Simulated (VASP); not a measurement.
# BAs in VASP: notebook, part 2 of 2

VASP 6.6.1. The steps go on from the part before.

## 4. Single point, r2SCAN

POSCAR reads:

```
BAs
1.0
    3.3657076161      0.0000000000      0.0000000000
   -1.6828538081      2.9147882972      0.0000000000
    0.0000000000      0.0000000000     24.6000000000
B As
1 1
Direct
    0.3333333333      0.6666666667      0.3333308582
    0.6666666667      0.3333333333      0.3333358084
```

INCAR.step1 reads:

```
SYSTEM = BAs
PREC     = Accurate       ! precision mode
ENCUT    = 460            ! plane-wave cutoff, eV
ISMEAR   = 0              ! smearing method
SIGMA    = 0.01           ! smearing width, eV
LREAL    = .False.        ! projectors in reciprocal space
LASPH    = .True.         ! aspherical terms in the spheres
NELM     = 120            ! most SCF steps
LDIPOL   = .True.       
IDIPOL   = 3            
DIPOL    = 0.5 0.5 0.333
NBANDS   = 11             ! bands
GGA      = PE             ! functional
ALGO     = Normal         ! electronic algorithm
EDIFF    = 1E-5           ! SCF threshold, eV
LWAVE    = .True.         ! write WAVECAR
LCHARG   = .False.        ! write CHGCAR
GGA_COMPAT= .False.      
NELMDL   = -8
```

INCAR.step2 reads:

```
SYSTEM = BAs
PREC     = Accurate       ! precision mode
ENCUT    = 460            ! plane-wave cutoff, eV
EDIFF    = 1E-6           ! SCF threshold, eV
ISMEAR   = 0              ! smearing method
SIGMA    = 0.01           ! smearing width, eV
LREAL    = .False.        ! projectors in reciprocal space
LASPH    = .True.         ! aspherical terms in the spheres
NELM     = 120            ! most SCF steps
ALGO     = Normal         ! electronic algorithm
ISIF     = 2              ! what is computed and relaxed
LWAVE    = .False.        ! write WAVECAR
LCHARG   = .True.         ! write CHGCAR
LDIPOL   = .True.       
IDIPOL   = 3            
DIPOL    = 0.5 0.5 0.333
METAGGA  = R2SCAN         ! meta-GGA
LMIXTAU  = .True.       
LELF     = .True.         ! ELF
LVHAR    = .True.       
LVACPOTAV= .True.       
NBANDS   = 11             ! bands
ISTART   = 1            
GGA_COMPAT= .False.
```

KPOINTS reads:

```
regular mesh
0
Gamma
  9 9 1
  0 0 0
```

Potentials or basis: VASP PAW PBE potentials, release 64 (B, As).

The run is started by

```sh
$ cat potpaw_PBE.64/B/POTCAR potpaw_PBE.64/As/POTCAR > POTCAR
$ cp INCAR.step1 INCAR
$ mpirun -np 1 vasp_std > vasp.out
$ cp INCAR.step2 INCAR
$ mpirun -np 1 vasp_std > vasp.out
```

OUTCAR:

```text
SYSTEM = BAs
   PREC = Accurate
   ENCUT = 460
   EDIFF = 1E-6
   ISMEAR = 0
   LREAL = .False.
   LASPH = .True.
   NELM = 120
   ISIF = 2
   METAGGA = R2SCAN
   ISTART = 1

 ion  position               nearest neighbor table
   1  0.333  0.667  0.333-   2 1.94   2 1.94   2 1.94
   2  0.667  0.333  0.333-   1 1.94   1 1.94   1 1.94

  LATTYP: Found a hexagonal cell.
 ALAT       =     3.3657076161
 C/A-ratio  =     7.3090127860

  Lattice vectors:

 A1 = (   3.3657076161,   0.0000000000,   0.0000000000)
 A2 = (  -1.6828538081,   2.9147882972,   0.0000000000)
 A3 = (   0.0000000000,   0.0000000000,  24.6000000000)

Analysis of symmetry for initial positions (statically):
=====================================================================
 Subroutine PRICEL returns:
 Original cell was already a primitive cell.

 Routine SETGRP: Setting up the symmetry group for a
 hexagonal supercell.

 Subroutine GETGRP returns: Found 12 space group operations
 (whereof  6 operations were pure point group operations)
 out of a pool of 24 trial point group operations.

The static configuration has the point symmetry C_3v.
 The point group associated with its full space group is D_3h.

Analysis of symmetry for dynamics (positions and initial velocities):
=====================================================================
 Subroutine PRICEL returns:
 Original cell was already a primitive cell.

 Routine SETGRP: Setting up the symmetry group for a
 hexagonal supercell.

 Subroutine GETGRP returns: Found 12 space group operations
 (whereof  6 operations were pure point group operations)
 out of a pool of 24 trial point group operations.

The dynamic configuration has the point symmetry C_3v.
 The point group associated with its full space group is D_3h.

 Subroutine INISYM returns: Found 12 space group operations
 (whereof  6 operations are pure point group operations),
 and found     1 'primitive' translations
[... 112 lines left out ...]
   LRPA    =     F    only Hartree local field effects (RPA)
 non-spin polarized calculation
 Gauss-broadening in eV      SIGMA  =   0.01
  energy-cutoff  :      460.00
  volume of cell :      241.33
 maximum number of plane-waves:      5438
 NGX is ok and might be reduce to    24
   NGX = 11   NGY = 11   NGZ = 87

 number of electron       8.0000000 magnetization

 dipolmoment           0.000000      0.000000     -0.000702 electrons x Angstroem

 Free energy of the ion-electron system (eV)
  ---------------------------------------------------
  ext. energy  EPLUGINS =         0.00000000
  ---------------------------------------------------
  free energy    TOTEN  =       -21.41351521 eV

  energy without entropy =      -21.41351521  energy(sigma->0) =      -21.41351521

 E-fermi :  -3.8317     XC(G=0):  -1.7242

 val. band max:       -3.8798929834   @ k =   0.3333   0.3333   0.0000
 cond. band min:      -2.9002412573   @ k =   0.3333   0.3333   0.0000
 fundamental gap:      0.9796517261
 Fermi energy:        -3.8316981710

 k-point     1 :       0.0000    0.0000    0.0000
  band No.  band energies     occupation
      1     -18.4343      2.00000
      2      -8.0419      2.00000
      3      -5.4405      2.00000
      4      -5.4405      2.00000
      5       0.1936      0.00000
      6       0.6253      0.00000
      7       1.2266      0.00000
      8       1.3021      0.00000
      9       1.3021      0.00000
     10       1.3239      0.00000
     11       1.9958      0.00000
[... 141 lines left out ...]
 k-point    12 :       0.3333    0.3333    0.0000
  band No.  band energies     occupation
      1     -15.2429      2.00000
      2     -12.2957      2.00000
      3     -10.1742      2.00000
      4      -3.8799      2.00000
      5      -2.9002      0.00000
      6       3.0002      0.00000
      7       3.3583      0.00000
      8       5.2468      0.00000
      9       5.9986      0.00000
     10       6.4667      0.00000
     11       6.7933      0.00000

------------------------ aborting loop because EDIFF is reached ----------------------------------------

 vacuum level on the upper side and lower side of the slab       (xc-potential included)        -0.057        -0.048

  FORCE on cell =-STRESS in cart. coord.  units (eV):
  Direction    XX          YY          ZZ          XY          YZ          ZX
  --------------------------------------------------------------------------------------
  -------------------------------------------------------------------------------------
  Total        0.1065219      0.1065219     -0.0084417     -0.0000000      0.0000000      0.0000000
  in kB        0.7071813      0.7071813     -0.0560428     -0.0000000      0.0000000      0.0000000
  external PRESSURE =       0.4527733 kB  Pullay stress =       0.0000000 kB

 VOLUME and BASIS-vectors are now :
 -----------------------------------------------------------------------------
  energy-cutoff  :      460.00
  volume of cell :      241.33
      direct lattice vectors                 reciprocal lattice vectors
     3.365707616  0.000000000  0.000000000     0.297114341  0.171539045  0.000000000
    -1.682853808  2.914788297  0.000000000     0.000000000  0.343078089  0.000000000
     0.000000000  0.000000000 24.600000000     0.000000000  0.000000000  0.040650407

 POSITION                                       TOTAL-FORCE (eV/Angst)
 -----------------------------------------------------------------------------------
     -0.00000      1.94319      8.19994         0.000000      0.000000      0.000000
      1.68285      0.97160      8.20006        -0.000000     -0.000000     -0.000000
 -----------------------------------------------------------------------------------
    total drift:                               -0.000001      0.000000     -0.066668

  FREE ENERGIE OF THE ION-ELECTRON SYSTEM (eV)
  ---------------------------------------------------
  free  energy   TOTEN  =       -21.4135152060 eV

  energy  without entropy=      -21.4135152060  energy(sigma->0) =      -21.41351521

 vacuum level on the upper side and lower side of the slab         1.198         1.211
```

OSZICAR.step1:

```text
N       E                     dE             d eps       ncg     rms          rms(c)
DAV:   1     0.489192585450E+02    0.48919E+02   -0.22855E+03   264   0.425E+02
DAV:   2    -0.686879701033E+01   -0.55788E+02   -0.48988E+02   407   0.803E+01
DAV:   3    -0.113129808666E+02   -0.44442E+01   -0.44376E+01   353   0.323E+01
[... 14 lines left out ...]
DAV:  18    -0.106361863212E+02   -0.21995E-03   -0.20709E-05   318   0.171E-02    0.169E-02
DAV:  19    -0.106362600971E+02   -0.73776E-04   -0.52356E-06   320   0.742E-03    0.108E-02
DAV:  20    -0.106363004505E+02   -0.40353E-04   -0.39224E-06   312   0.671E-03    0.424E-03
DAV:  21    -0.106363108910E+02   -0.10440E-04   -0.28774E-07   339   0.197E-03    0.313E-03
DAV:  22    -0.106363180996E+02   -0.72086E-05   -0.31875E-07   301   0.176E-03
   1 F= -.10636318E+02 E0= -.10636318E+02  d E =-.743543E-47
```

It took 2.7 min on 1 thread of Intel Xeon 8481C, shared host; peak memory 0.35 GiB.

What came out:

```
Free energy                            : -21.4135 eV
Band gap on the k mesh                 : 0.98 eV
Ionisation potential of the upper face : 5.08 eV
```

Caveat: the PAW data sets were made with another functional, which shifts forces and pressure a little.

## 5. Single point, PBE

INCAR reads:

```
PREC = Accurate ; ENCUT = 420
EDIFF = 1E-6 ; ISMEAR = 0
SIGMA = 0.01 ; LREAL = False
LASPH = True ; NELM = 120
ALGO = Normal ; ISIF = 2
LWAVE = False ; LCHARG = False
LDIPOL = True ; IDIPOL = 3
DIPOL = 0.5 0.5 0.333 ; GGA = PE
NBANDS = 11 ; GGA_COMPAT = False
NELMDL = -8
```

KPOINTS reads:

```
regular mesh
0
Gamma
  9 9 1
```

POSCAR is that of step 4.

The run is started by

```sh
$ cat potpaw_PBE.64/B/POTCAR potpaw_PBE.64/As/POTCAR > POTCAR
$ mpirun -np 1 vasp_std > vasp.out
```

It took 76 s on 1 thread of Intel Xeon 8481C, shared host; peak memory 0.29 GiB.

It converged, with:

```
Free energy            : -10.6363 eV
Band gap on the k mesh : 0.73 eV
```

Levels at points of the mesh, in eV from the valence-band top:
```tsv
k point	band 1	band 2	band 3	band 4	band 5	band 6	band 7	band 8	band 9
(0.00, 0.00, 0.00)	-13.90	-3.99	-1.52	-1.52	3.59	3.98	4.61	4.87	4.87
```

Caveat: semilocal functionals underestimate gaps, and a narrow one can read as zero.

## 6. Summary

```tsv
level	spin	cutoff (eV)	gap on the mesh (eV)
PBE	non-collinear, zero start, SOC	420	-
r2SCAN	off	460	0.98
PBE	off	420	0.73
```

Alike in all rows: task single point; potentials or basis VASP PAW PBE potentials, release 64 (B, As); cell as given; k mesh 9 × 9 × 1; smearing gaussian 0.01 eV.

Caveats: the PAW data sets were made with another functional, which shifts forces and pressure a little (at least some runs); semilocal functionals underestimate gaps, and a narrow one can read as zero (at least some runs).

Absolute energies hang on the potentials; compare differences alone.
